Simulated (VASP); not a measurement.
# Cu (Fd-3m) in VASP: a series of runs

The runs below take Cu through single point, with PBE.

Program: VASP 6.6.1. These are calculated values, not measurements. Logs are shortened: lines on timing, memory, paths and dates and some standing lists are left out, and cuts for length are marked.

## Step 1: The cell of the first run

Symmetry: Fd-3m, No. 227, cubic system. The conventional cell has a = 3.944 Å, b = 3.944 Å, c = 3.944 Å, α = 90.00°, β = 90.00°, γ = 90.00°. Cu (site symmetry -43m) has 4 Cu at 1.71 Å within 2.3 Å.

This isn't the form of Cu at room conditions, which is fcc.

## Step 2: Single point, PBE

Contents of INCAR:

```
PREC = Accurate
ENCUT = 600
EDIFF = 1E-6
ISMEAR = -1
SIGMA = 0.08
LREAL = False
LASPH = True
NELM = 120
ALGO = Normal
ISIF = 2
LWAVE = False
LCHARG = False
GGA = PE
NBANDS = 18
GGA_COMPAT = False
```

Contents of KPOINTS:

```
Automatic mesh
0
Gamma
  13 13 13
```

Contents of POSCAR:

```
Cu
1.0
    0.0000000000      1.9722408712      1.9722408712
    1.9722408712      0.0000000000      1.9722408712
    1.9722408712      1.9722408712      0.0000000000
Cu
2
Direct
   -0.1250000000     -0.1250000000     -0.1250000000
    0.1250000000      0.1250000000      0.1250000000
```

Potentials or basis: VASP PAW PBE potentials, release 64 (Cu).

Command:

```
> cat potpaw_PBE.64/Cu/POTCAR > POTCAR
> mpirun -np 1 vasp_std > vasp.out
```

OUTCAR:

```text
PREC = Accurate
   ENCUT = 600
   EDIFF = 1E-6
   ISMEAR = -1
   LREAL = False
   LASPH = True
   NELM = 120
   ISIF = 2
   GGA = PE

 ion  position               nearest neighbor table
   1  0.875  0.875  0.875-   2 1.71   2 1.71   2 1.71   2 1.71
   2  0.125  0.125  0.125-   1 1.71   1 1.71   1 1.71   1 1.71

  LATTYP: Found a face centered cubic cell.
 ALAT       =     3.9444817424

  Lattice vectors:

 A1 = (   0.0000000000,   1.9722408712,   1.9722408712)
 A2 = (   1.9722408712,   0.0000000000,   1.9722408712)
 A3 = (   1.9722408712,   1.9722408712,   0.0000000000)

Analysis of symmetry for initial positions (statically):
=====================================================================
 Subroutine PRICEL returns:
 Original cell was already a primitive cell.

 Routine SETGRP: Setting up the symmetry group for a
 face centered cubic supercell.

 Subroutine GETGRP returns: Found 48 space group operations
 (whereof 12 operations were pure point group operations)
 out of a pool of 48 trial point group operations.

The static configuration has the point symmetry D_3d.
 The point group associated with its full space group is O_h .

Analysis of symmetry for dynamics (positions and initial velocities):
=====================================================================
 Subroutine PRICEL returns:
 Original cell was already a primitive cell.

 Routine SETGRP: Setting up the symmetry group for a
 face centered cubic supercell.

 Subroutine GETGRP returns: Found 48 space group operations
 (whereof 12 operations were pure point group operations)
 out of a pool of 48 trial point group operations.

The dynamic configuration has the point symmetry D_3d.
 The point group associated with its full space group is O_h .

 Subroutine INISYM returns: Found 48 space group operations
 (whereof 12 operations are pure point group operations),
 and found     1 'primitive' translations

----------------------------------------------------------------------------------------

                                     Primitive cell

  volume of cell :      15.3430

  direct lattice vectors                    reciprocal lattice vectors
     0.000000000  1.972240871  1.972240871    -0.253518730  0.253518730  0.253518730
     1.972240871  0.000000000  1.972240871     0.253518730 -0.253518730  0.253518730
     1.972240871  1.972240871  0.000000000     0.253518730  0.253518730 -0.253518730

  length of vectors
     2.789169788  2.789169788  2.789169788     0.439107320  0.439107320  0.439107320

  position of ions in fractional coordinates (direct lattice)
     0.875000000  0.875000000  0.875000000
     0.125000000  0.125000000  0.125000000

  ion indices of the primitive-cell ions
   primitive index   ion index
                 1           1
                 2           2

----------------------------------------------------------------------------------------

 KPOINTS: Automatic mesh

Automatic generation of k-mesh.
 Grid dimensions read from file:
 generate k-points for:   13   13   13

 Generating k-lattice:

  Cartesian coordinates                     Fractional coordinates (reciprocal lattice)
    -0.019501441  0.019501441  0.019501441     0.076923077  0.000000000  0.000000000
     0.019501441 -0.019501441  0.019501441     0.000000000  0.076923077  0.000000000
     0.019501441  0.019501441 -0.019501441     0.000000000  0.000000000  0.076923077

  Length of vectors
     0.033777486  0.033777486  0.033777486

  Shift w.r.t. Gamma in fractional coordinates (k-lattice)
     0.000000000  0.000000000  0.000000000

 Subroutine IBZKPT returns following result:
 ===========================================

 Found     84 irreducible k-points:

 Following reciprocal coordinates:
            Coordinates               Weight
  0.000000  0.000000  0.000000      1.000000
  0.076923  0.000000  0.000000      8.000000
  0.153846  0.000000  0.000000      8.000000
  0.230769  0.000000  0.000000      8.000000
  0.307692  0.000000  0.000000      8.000000
  0.384615  0.000000  0.000000      8.000000
[... 16 lines left out ...]
  0.384615  0.153846  0.000000     24.000000
  0.461538  0.153846  0.000000     24.000000
 [... further k-points ...]
   k-points           NKPTS =     84   k-points in BZ     NKDIM =     84   number of bands    NBANDS=     18
   number of dos      NEDOS =    301   number of ions     NIONS =      2
   total plane-waves  NPLWV =  13824
   dimension x,y,z NGX =    24 NGY =   24 NGZ =   24
   dimension x,y,z NGXF=    48 NGYF=   48 NGZF=   48
   ions per type =               2
   NGX,Y,Z   is equivalent  to a cutoff of  14.30, 14.30, 14.30 a.u.
   NGXF,Y,Z  is equivalent  to a cutoff of  28.61, 28.61, 28.61 a.u.
 SYSTEM =  unknown system
   PREC   = accura    normal or accurate (medium, high low for compatibility)
   ISTART =      0    job   : 0-new  1-cont  2-samecut
   ICHARG =      2    charge: 1-file 2-atom 10-const
   ISPIN  =      1    spin polarized calculation?
   LNONCOLLINEAR =      F non collinear calculations
   LSORBIT =      F    spin-orbit coupling
   LASPH  =      T    aspherical Exc in radial PAW
   ENCUT  =  600.0 eV  44.10 Ry    6.64 a.u.   5.57  5.57  5.57*2*pi/ulx,y,z
   NELM   =    120;   NELMIN=  2; NELMDL= -5     # of ELM steps
   EDIFF  = 0.1E-05   stopping-criterion for ELM
   LREAL  =      F    real-space projection
   EDIFFG = 0.1E-04   stopping-criterion for IOM
   NSW    =      0    number of steps for IOM
   IBRION =     -1    ionic relax: 0-MD 1-quasi-New 2-CG
   NFREE  =      0    steps in history (QN), initial steepest desc. (CG)
   ISIF   =      2    stress and relaxation
   ISYM   =      2    0-nonsym 1-usesym 2-fastsym
   POTIM  = 0.5000    time-step for ionic-motion
   TEBEG  =    0.0;   TEEND  =   0.0 temperature during run
   PSTRESS=    0.0 pullay stress
   NELECT =      22.0000    total number of electrons
   NUPDOWN=      -1.0000    fix difference up-down
   EMIN   =  10.00;   EMAX   =-10.00  energy-range for DOS
   EFERMI =   0.00;   METHOD = LEGACY
   ISMEAR =    -1;   SIGMA  =   0.08  broadening in eV -4-tet -1-fermi 0-gaus
   EFERMI_NEDOS =   21; number of points for ismear=-14 and -15
   IALGO  =     38    algorithm
   IMIX   =      4    mixing-type and parameters
     AMIX     =   0.40;   BMIX     =  1.00
     AMIX_MAG =   1.60;   BMIX_MAG =  1.00
  volume/ion in A,a.u.               =       7.67        51.77
  Fermi-wavevector in a.u.,A,eV,Ry     =   1.846060  3.488547 46.367796  3.407937
  Thomas-Fermi vector in A             =   2.897189
   LORBIT       =      0    0 simple, 1 ext, 2 COOP (PROOUT), +10 PAW based schemes
   GGA     = PE    functional components
   LHFCALC =     F    Hartree Fock is set to
   AEXX    =    0.0000 exact exchange contribution
   IVDW    =     0    specifies the selected vdW correction
   LEPSILON=     F    determine dielectric tensor
   LRPA    =     F    only Hartree local field effects (RPA)
 non-spin polarized calculation
  energy-cutoff  :      600.00
  volume of cell :       15.34
 maximum number of plane-waves:       532
   NGX = 11   NGY = 11   NGZ = 11

 number of electron      21.9999990 magnetization

 Free energy of the ion-electron system (eV)
  ---------------------------------------------------
  ext. energy  EPLUGINS =         0.00000000
  ---------------------------------------------------
  free energy    TOTEN  =         8.42015107 eV

  energy without entropy =        8.43029501  energy(sigma->0) =        8.42522304

 E-fermi :  15.7775     XC(G=0): -15.1464

 val. band max:       15.7480071239   @ k =  -0.4615   0.1538   0.0000
 cond. band min:      15.7839733005   @ k =  -0.3846   0.2308   0.0769
 fundamental gap:      0.0359661766
 Fermi energy:        15.7774935197

 k-point     1 :       0.0000    0.0000    0.0000
  band No.  band energies     occupation
      1       1.9713      2.00000
      2       6.5832      2.00000
      3       6.5832      2.00000
      4       7.3448      2.00000
      5       7.3448      2.00000
      6       7.3448      2.00000
[... 10 lines left out ...]
     17      33.8154      0.00000
     18      34.3933      0.00000

 k-point     2 :       0.0769    0.0000    0.0000
  band No.  band energies     occupation
      1       2.1595      2.00000
      2       6.4892      2.00000
      3       6.4892      2.00000
      4       7.3551      2.00000
      5       7.4915      2.00000
      6       7.4915      2.00000
[... 10 lines left out ...]
     17      34.9676      0.00000
     18      36.8259      0.00000

 k-point     3 :       0.1538    0.0000    0.0000
  band No.  band energies     occupation
      1       2.7064      2.00000
      2       6.3539      2.00000
      3       6.3539      2.00000
      4       7.4048      2.00000
      5       7.7472      2.00000
      6       7.7472      2.00000
[... 10 lines left out ...]
     17      36.1591      0.00000
     18      38.0794      0.00000

 k-point     4 :       0.2308    0.0000    0.0000
  band No.  band energies     occupation
      1       3.5497      2.00000
      2       6.3005      2.00000
      3       6.3005      2.00000
      4       7.5403      2.00000
      5       7.8901      2.00000
      6       7.8901      2.00000
[... 375 lines left out ...]
      4       7.5303      2.00000
      5       7.5503      2.00000
      6       8.5755      2.00000
[... 10 lines left out ...]
     17      37.6297      0.00000
     18      38.8564      0.00000

 k-point    23 :       0.3846    0.1538    0.0000
  band No.  band energies     occupation
      1       5.2031      2.00000
      2       5.6499      2.00000
      3       7.2588      2.00000
      4       7.3712      2.00000
      5       7.7899      2.00000
      6       8.4846      2.00000
[... 10 lines left out ...]
     17      37.4427      0.00000
     18      37.9123      0.00000

 k-point    24 :       0.4615    0.1538    0.0000
  band No.  band energies     occupation
      1       5.5853      2.00000
      2       5.9236      2.00000
      3       7.0694      2.00000
      4       7.4929      2.00000
      5       7.8980      2.00000
      6       8.3946      2.00000
[... 10 lines left out ...]
     17      36.9545      0.00000
     18      39.2652      0.00000

 [... further k-points ...]

------------------------ aborting loop because EDIFF is reached ----------------------------------------

  FORCE on cell =-STRESS in cart. coord.  units (eV):
  Direction    XX          YY          ZZ          XY          YZ          ZX
  --------------------------------------------------------------------------------------
  -------------------------------------------------------------------------------------
  Total       42.7557933     42.7557933     42.7557933      0.0000000     -0.0000000     -0.0000000
  in kB     4464.7350491   4464.7350491   4464.7350491      0.0000000     -0.0000000     -0.0000000
  external PRESSURE =    4464.7350491 kB  Pullay stress =       0.0000000 kB

 VOLUME and BASIS-vectors are now :
 -----------------------------------------------------------------------------
  energy-cutoff  :      600.00
  volume of cell :       15.34
      direct lattice vectors                 reciprocal lattice vectors
     0.000000000  1.972240871  1.972240871    -0.253518730  0.253518730  0.253518730
     1.972240871  0.000000000  1.972240871     0.253518730 -0.253518730  0.253518730
     1.972240871  1.972240871  0.000000000     0.253518730  0.253518730 -0.253518730

 POSITION                                       TOTAL-FORCE (eV/Angst)
 -----------------------------------------------------------------------------------
      3.45142      3.45142      3.45142        -0.000000     -0.000000     -0.000000
      0.49306      0.49306      0.49306         0.000000      0.000000      0.000000
 -----------------------------------------------------------------------------------
    total drift:                                0.000000      0.000000      0.000000

  FREE ENERGIE OF THE ION-ELECTRON SYSTEM (eV)
  ---------------------------------------------------
  free  energy   TOTEN  =         8.4201510692 eV

  energy  without entropy=        8.4302950135  energy(sigma->0) =        8.42522304
```

Run time: 17 s. Hardware: 1 thread of Intel Xeon 8481C, shared host; peak memory 0.15 GiB.

What came out:

* Free energy: 8.4202 eV
* Pressure: 446.5 GPa
* Band gap on the k mesh: zero (bands 11 and 12 overlap by 0.73 eV)

Caveat: atoms lie so close that the PAW spheres overlap strongly, which falsifies energies and pressures; the cell stands under pressure.

## Step 3: Single point, PBE (9.59 Å³/atom)

This run uses another cell than the first one, of 9.59 Å³/atom.

Contents of INCAR:

```
PREC = Accurate
ENCUT = 600
EDIFF = 1E-6
ISMEAR = -1
SIGMA = 0.08
LREAL = F
LASPH = T
NELM = 120
ALGO = Normal
ISIF = 2
LWAVE = F
LCHARG = T
GGA = PE
LELF = T
LVHAR = T
NBANDS = 18
GGA_COMPAT = F
```

Contents of KPOINTS:

```
regular mesh
0
Gamma
  13 13 13
```

Contents of POSCAR:

```
Cu
1.0
    0.0000000000      2.1245320750      2.1245320750
    2.1245320750      0.0000000000      2.1245320750
    2.1245320750      2.1245320750      0.0000000000
Cu
2
Direct
   -0.1250000000     -0.1250000000     -0.1250000000
    0.1250000000      0.1250000000      0.1250000000
```

Potentials or basis: VASP PAW PBE potentials, release 64 (Cu).

Command:

```
> cat potpaw_PBE.64/Cu/POTCAR > POTCAR
> mpirun -np 1 vasp_std > vasp.out
```

OUTCAR:

```text
PREC = Accurate
   ENCUT = 600
   EDIFF = 1E-6
   ISMEAR = -1
   LREAL = F
   LASPH = T
   NELM = 120
   ISIF = 2
   GGA = PE

 ion  position               nearest neighbor table
   1  0.875  0.875  0.875-   2 1.84   2 1.84   2 1.84   2 1.84
   2  0.125  0.125  0.125-   1 1.84   1 1.84   1 1.84   1 1.84

  LATTYP: Found a face centered cubic cell.
 ALAT       =     4.2490641500

  Lattice vectors:

 A1 = (   0.0000000000,   2.1245320750,   2.1245320750)
 A2 = (   2.1245320750,   0.0000000000,   2.1245320750)
 A3 = (   2.1245320750,   2.1245320750,   0.0000000000)

Analysis of symmetry for initial positions (statically):
=====================================================================
 Subroutine PRICEL returns:
 Original cell was already a primitive cell.

 Routine SETGRP: Setting up the symmetry group for a
 face centered cubic supercell.

 Subroutine GETGRP returns: Found 48 space group operations
 (whereof 12 operations were pure point group operations)
 out of a pool of 48 trial point group operations.
[... 160 lines left out ...]
  free energy    TOTEN  =         0.95409796 eV

  energy without entropy =        0.96518126  energy(sigma->0) =        0.95963961

 E-fermi :  11.2222     XC(G=0): -13.6932

 val. band max:       11.1729179772   @ k =  -0.3846   0.2308   0.0769
 cond. band min:      11.2333977563   @ k =  -0.3846   0.3077   0.0769
 fundamental gap:      0.0604797792
 Fermi energy:        11.2222157675

 k-point     1 :       0.0000    0.0000    0.0000
  band No.  band energies     occupation
      1      -0.1252      2.00000
      2       4.3674      2.00000
      3       4.3674      2.00000
      4       4.7365      2.00000
      5       4.7365      2.00000
      6       4.7365      2.00000
[... 481 lines left out ...]
      5       4.9936      2.00000
      6       5.5369      2.00000
[... 10 lines left out ...]
     17      30.4584      0.00000
     18      32.2278      0.00000

 [... further k-points ...]

------------------------ aborting loop because EDIFF is reached ----------------------------------------

  FORCE on cell =-STRESS in cart. coord.  units (eV):
  Direction    XX          YY          ZZ          XY          YZ          ZX
  --------------------------------------------------------------------------------------
  -------------------------------------------------------------------------------------
  Total       24.8053956     24.8053956     24.8053956     -0.0000000      0.0000000     -0.0000000
  in kB     2072.2247998   2072.2247998   2072.2247998     -0.0000000      0.0000000     -0.0000000
  external PRESSURE =    2072.2247998 kB  Pullay stress =       0.0000000 kB

 VOLUME and BASIS-vectors are now :
 -----------------------------------------------------------------------------
  energy-cutoff  :      600.00
  volume of cell :       19.18
      direct lattice vectors                 reciprocal lattice vectors
     0.000000000  2.124532075  2.124532075    -0.235345941  0.235345941  0.235345941
     2.124532075  0.000000000  2.124532075     0.235345941 -0.235345941  0.235345941
     2.124532075  2.124532075  0.000000000     0.235345941  0.235345941 -0.235345941

 POSITION                                       TOTAL-FORCE (eV/Angst)
 -----------------------------------------------------------------------------------
      3.71793      3.71793      3.71793         0.000000     -0.000000      0.000000
      0.53113      0.53113      0.53113        -0.000000      0.000000     -0.000000
 -----------------------------------------------------------------------------------
    total drift:                                0.000000      0.000000      0.000000

  FREE ENERGIE OF THE ION-ELECTRON SYSTEM (eV)
  ---------------------------------------------------
  free  energy   TOTEN  =         0.9540979578 eV

  energy  without entropy=        0.9651812635  energy(sigma->0) =        0.95963961
```

OSZICAR:

```text
N       E                     dE             d eps       ncg     rms          rms(c)
DAV:   1     0.136665457450E+03    0.13667E+03   -0.11282E+04  3320   0.255E+03
DAV:   2     0.753477040143E+01   -0.12913E+03   -0.12264E+03  3026   0.316E+02
DAV:   3    -0.693758524585E-02   -0.75417E+01   -0.74406E+01  3298   0.996E+01
DAV:   4    -0.968607045784E-01   -0.89923E-01   -0.89867E-01  3416   0.111E+01
DAV:   5    -0.985670409518E-01   -0.17063E-02   -0.17062E-02  3592   0.148E+00    0.838E+00
DAV:   6     0.707451042615E+00    0.80602E+00   -0.39798E+00  3854   0.551E+01    0.112E+00
DAV:   7     0.893457458626E+00    0.18601E+00   -0.59510E-01  3918   0.208E+01    0.148E+00
DAV:   8     0.953912648458E+00    0.60455E-01   -0.23737E-02  5022   0.250E+00    0.725E-02
DAV:   9     0.953985472589E+00    0.72824E-04   -0.22719E-03  4816   0.102E+00    0.889E-02
DAV:  10     0.954079298308E+00    0.93826E-04   -0.19490E-04  4580   0.296E-01    0.222E-02
DAV:  11     0.954096451799E+00    0.17153E-04   -0.98860E-06  4862   0.691E-02    0.246E-03
DAV:  12     0.954097923639E+00    0.14718E-05   -0.34838E-07  1864   0.517E-03    0.351E-04
DAV:  13     0.954097957755E+00    0.34116E-07   -0.26687E-08  1680   0.261E-03
   1 F= 0.95409796E+00 E0= 0.95963961E+00  d E =-.110833E-01
```

Wall time 20 s (1 thread of Intel Xeon 8481C, shared host); peak memory 0.16 GiB.

Results:

| Quantity | Value |
| --- | --- |
| Free energy | 0.9541 eV |
| Pressure | 207.2 GPa |
| Band gap on the k mesh | zero (bands 11 and 12 overlap by 1.05 eV) |

Caveat: atoms lie so close that the PAW spheres overlap strongly, which falsifies energies and pressures; the cell stands under pressure.

The gap in the log of VASP goes by the Fermi energy; the results here count the filled bands.